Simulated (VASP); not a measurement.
# TiI3 (P6_3/mcm) in VASP: a series of runs, part 2 of 2

VASP 6.6.1.

## Step 4: Single point, LDA+U, collinear spin

INCAR reads:

```
SYSTEM = TiI3
PREC = Accurate
ENCUT = 520
EDIFF = 1E-6
ISMEAR = 0
SIGMA = 0.05
LREAL = .False.
LASPH = .True.
NELM = 150
ALGO = Normal
ISIF = 2
LWAVE = .False.
LCHARG = .True.
ISPIN = 2
MAGMOM = 1.04 -1.04 0 0 0 0 0 0
LORBIT = 11
LMAXMIX = 4
LDAU = .True.
LDAUTYPE = 2
LDAUL = 2 -1
LDAUU = 4 0
LDAUJ = 0 0
LDAUPRINT = 1
GGA = CA
LELF = .True.
LVHAR = .True.
NBANDS = 47
```

KPOINTS reads:

```
regular mesh
0
Gamma
  3 3 3
  0 0 0
```

POSCAR reads:

```
TiI3
1.0
    7.1416008900      0.0000000000      0.0000000000
   -3.5708004500      6.1848078000      0.0000000000
    0.0000000000      0.0000000000      6.5101996400
Ti I
2 6
Direct
    0.0000000000      0.0000000000      0.0000000000
    0.0000000000      0.0000000000      0.5000000000
    0.3170500000      0.0000000000      0.2500000000
    0.3170500000      0.3170500000      0.7500000000
    0.0000000000      0.3170500000      0.2500000000
    0.6829500000      0.0000000000      0.7500000000
    0.6829500000      0.6829500000      0.2500000000
    0.0000000000      0.6829500000      0.7500000000
```

Potentials or basis: VASP PAW LDA potentials, release 64 (Ti_sv, I).

Command:

```
$ cat potpaw_LDA.64/Ti_sv/POTCAR potpaw_LDA.64/I/POTCAR > POTCAR
$ mpirun -np 1 vasp_std > vasp.out
```

OUTCAR:

```text
SYSTEM = TiI3
   PREC = Accurate
   ENCUT = 520
   EDIFF = 1E-6
   ISMEAR = 0
   LREAL = .False.
   LASPH = .True.
   NELM = 150
   ISIF = 2
   ISPIN = 2
   LORBIT = 11
   GGA = CA

 ion  position               nearest neighbor table
   1  0.000  0.000  0.000-   3 2.79   6 2.79   4 2.79   7 2.79   5 2.79   8 2.79
   2  0.000  0.000  0.500-   3 2.79   6 2.79   4 2.79   7 2.79   5 2.79   8 2.79
   3  0.317  0.000  0.250-   1 2.79   2 2.79
   4  0.317  0.317  0.750-   1 2.79   2 2.79
   5  0.000  0.317  0.250-   1 2.79   2 2.79
   6  0.683  0.000  0.750-   1 2.79   2 2.79
   7  0.683  0.683  0.250-   1 2.79   2 2.79
   8  0.000  0.683  0.750-   1 2.79   2 2.79

  LATTYP: Found a hexagonal cell.
 ALAT       =     7.1416008900
 C/A-ratio  =     0.9115882756
[... 878 lines left out ...]
     -1.13212      1.96089      1.62755        -0.023775      0.041180     -0.000000
      4.87736      0.00000      4.88265        -0.047551     -0.000000      0.000000
      2.43868      4.22391      1.62755        -0.023775     -0.041180     -0.000000
     -2.43868      4.22391      4.88265         0.023775     -0.041180      0.000000
 -----------------------------------------------------------------------------------
    total drift:                                0.000000     -0.000000      0.000000

  FREE ENERGIE OF THE ION-ELECTRON SYSTEM (eV)
  ---------------------------------------------------
  free  energy   TOTEN  =       -30.6567818896 eV

  energy  without entropy=      -30.6567818896  energy(sigma->0) =      -30.65678189

 total charge

# of ion       s       p       d       tot
------------------------------------------
    1        2.166   6.119   1.749  10.034
    2        2.166   6.119   1.749  10.034
    3        1.516   2.796   0.020   4.332
    4        1.516   2.796   0.020   4.332
    5        1.516   2.796   0.020   4.332
    6        1.516   2.796   0.020   4.332
    7        1.516   2.796   0.020   4.332
    8        1.516   2.796   0.020   4.332
--------------------------------------------------
tot         13.427  29.012   3.619  46.059

 magnetization (x)

# of ion       s       p       d       tot
------------------------------------------
    1        0.006   0.007   0.827   0.841
    2       -0.006  -0.007  -0.827  -0.841
    3        0.000   0.000   0.000   0.000
    4        0.000   0.000   0.000   0.000
    5        0.000   0.000   0.000   0.000
    6        0.000   0.000   0.000   0.000
    7        0.000   0.000   0.000   0.000
    8        0.000   0.000   0.000   0.000
--------------------------------------------------
tot          0.000   0.000  -0.000  -0.000
```

It took 3.6 min on 1 thread of Intel Xeon (Emerald Rapids), shared host; peak memory 0.37 GiB.

What came out:

| Quantity | Value |
| --- | --- |
| Free energy | -30.6568 eV |
| Pressure | -0.4 GPa |
| Largest force | 0.048 eV/Å |
| Band gap on the k mesh | 1.62 eV |
| Net moment | 0.00 μB per cell |
| Site moments | Ti +0.84, -0.84; I +0.00 μB |
| Valence electrons inside the program's atomic spheres | Ti 10.03; I 4.33 |

Forces on the atoms (eV/Å):
```
Ti   0.000  0.000  0.000
Ti   0.000  0.000  0.000
I    0.048  0.000  0.000
I    0.024  0.041  0.000
I   -0.024  0.041  0.000
I   -0.048  0.000  0.000
I   -0.024 -0.041  0.000
I    0.024 -0.041  0.000
```

Eigenvalues of the final occupation matrices:
```tsv
site	spin	trace	eigenvalues
site 1 d	1	1.30	0.05 0.05 0.20 0.20 0.79
site 1 d	2	0.47	0.04 0.04 0.05 0.16 0.16
site 2 d	1	0.47	0.04 0.04 0.05 0.16 0.16
site 2 d	2	1.30	0.05 0.05 0.20 0.20 0.79
```

Caveat: spin-orbit coupling is left out, which moves the levels of the heavy elements.

## Step 5: Single point, LDA+U, collinear spin

INCAR reads:

```
SYSTEM = TiI3
PREC = Accurate ; ENCUT = 520
EDIFF = 1E-6 ; ISMEAR = 0
SIGMA = 0.05 ; LREAL = .False.
LASPH = .True. ; NELM = 150
ALGO = Normal ; ISIF = 2
LWAVE = .False. ; LCHARG = .False.
ISPIN = 2 ; MAGMOM = 0.99 -0.99 0 0 0 0 0 0
LORBIT = 11 ; LMAXMIX = 4
LDAU = .True. ; LDAUTYPE = 2
LDAUL = 2 -1 ; LDAUU = 4 0
LDAUJ = 0 0 ; LDAUPRINT = 1
GGA = CA ; NBANDS = 47
```

KPOINTS is that of step 4.

POSCAR is that of step 4.

Potentials or basis: VASP PAW LDA potentials, release 64 (Ti_sv, I).

Command:

```
$ cat potpaw_LDA.64/Ti_sv/POTCAR potpaw_LDA.64/I/POTCAR > POTCAR
$ mpirun -np 1 vasp_std > vasp.out
```

OUTCAR:

```text
SYSTEM = TiI3
   PREC = Accurate
   ENCUT = 520
   EDIFF = 1E-6
   ISMEAR = 0
   LREAL = .False.
   LASPH = .True.
   NELM = 150
   ISIF = 2
   ISPIN = 2
   LORBIT = 11
   GGA = CA

 ion  position               nearest neighbor table
   1  0.000  0.000  0.000-   3 2.79   6 2.79   4 2.79   7 2.79   5 2.79   8 2.79
   2  0.000  0.000  0.500-   3 2.79   6 2.79   4 2.79   7 2.79   5 2.79   8 2.79
   3  0.317  0.000  0.250-   1 2.79   2 2.79
   4  0.317  0.317  0.750-   1 2.79   2 2.79
   5  0.000  0.317  0.250-   1 2.79   2 2.79
   6  0.683  0.000  0.750-   1 2.79   2 2.79
   7  0.683  0.683  0.250-   1 2.79   2 2.79
   8  0.000  0.683  0.750-   1 2.79   2 2.79

  LATTYP: Found a hexagonal cell.
 ALAT       =     7.1416008900
 C/A-ratio  =     0.9115882756
[... 878 lines left out ...]
     -1.13212      1.96089      1.62755        -0.023794      0.041212     -0.000000
      4.87736      0.00000      4.88265        -0.047587      0.000000     -0.000000
      2.43868      4.22391      1.62755        -0.023794     -0.041212     -0.000000
     -2.43868      4.22391      4.88265         0.023794     -0.041212     -0.000000
 -----------------------------------------------------------------------------------
    total drift:                                0.000000     -0.000000      0.000000

  FREE ENERGIE OF THE ION-ELECTRON SYSTEM (eV)
  ---------------------------------------------------
  free  energy   TOTEN  =       -30.6567818609 eV

  energy  without entropy=      -30.6567818609  energy(sigma->0) =      -30.65678186

 total charge

# of ion       s       p       d       tot
------------------------------------------
    1        2.166   6.119   1.749  10.034
    2        2.166   6.119   1.749  10.034
    3        1.516   2.796   0.020   4.332
    4        1.516   2.796   0.020   4.332
    5        1.516   2.796   0.020   4.332
    6        1.516   2.796   0.020   4.332
    7        1.516   2.796   0.020   4.332
    8        1.516   2.796   0.020   4.332
--------------------------------------------------
tot         13.427  29.012   3.619  46.059

 magnetization (x)

# of ion       s       p       d       tot
------------------------------------------
    1        0.006   0.007   0.827   0.841
    2       -0.006  -0.007  -0.827  -0.841
    3        0.000   0.000   0.000   0.000
    4        0.000   0.000   0.000   0.000
    5        0.000   0.000   0.000   0.000
    6        0.000   0.000   0.000   0.000
    7        0.000   0.000   0.000   0.000
    8        0.000   0.000   0.000   0.000
--------------------------------------------------
tot          0.000   0.000   0.000   0.000
```

Run time: 3.4 min. Hardware: 1 thread of Intel Xeon (Emerald Rapids), shared host; peak memory 0.37 GiB.

What came out:

```
Free energy                                           : -30.6568 eV
Pressure                                              : -0.4 GPa
Largest force                                         : 0.048 eV/Å
Band gap on the k mesh                                : 1.62 eV
Net moment                                            : 0.00 μB per cell
Site moments                                          : Ti +0.84, -0.84; I +0.00 μB
Valence electrons inside the program's atomic spheres : Ti 10.03; I 4.33
```

Forces in eV/Å, atoms in the order of the input:
```
Ti   0.000  0.000  0.000
Ti   0.000  0.000  0.000
I    0.048  0.000  0.000
I    0.024  0.041  0.000
I   -0.024  0.041  0.000
I   -0.048  0.000  0.000
I   -0.024 -0.041  0.000
I    0.024 -0.041  0.000
```

Stress tensor (GPa, compression positive):
```
-0.45  0.00  0.00
 0.00 -0.45  0.00
 0.00  0.00 -0.19
```

Eigenvalues of the final occupation matrices:
```csv
site,spin,trace,eigenvalues
site 1 d,1,1.30,0.05 0.05 0.20 0.20 0.79
site 1 d,2,0.47,0.04 0.04 0.05 0.16 0.16
site 2 d,1,0.47,0.04 0.04 0.05 0.16 0.16
site 2 d,2,1.30,0.05 0.05 0.20 0.20 0.79
```

Caveat: spin-orbit coupling is left out, which moves the levels of the heavy elements. A k mesh can miss the band edges.
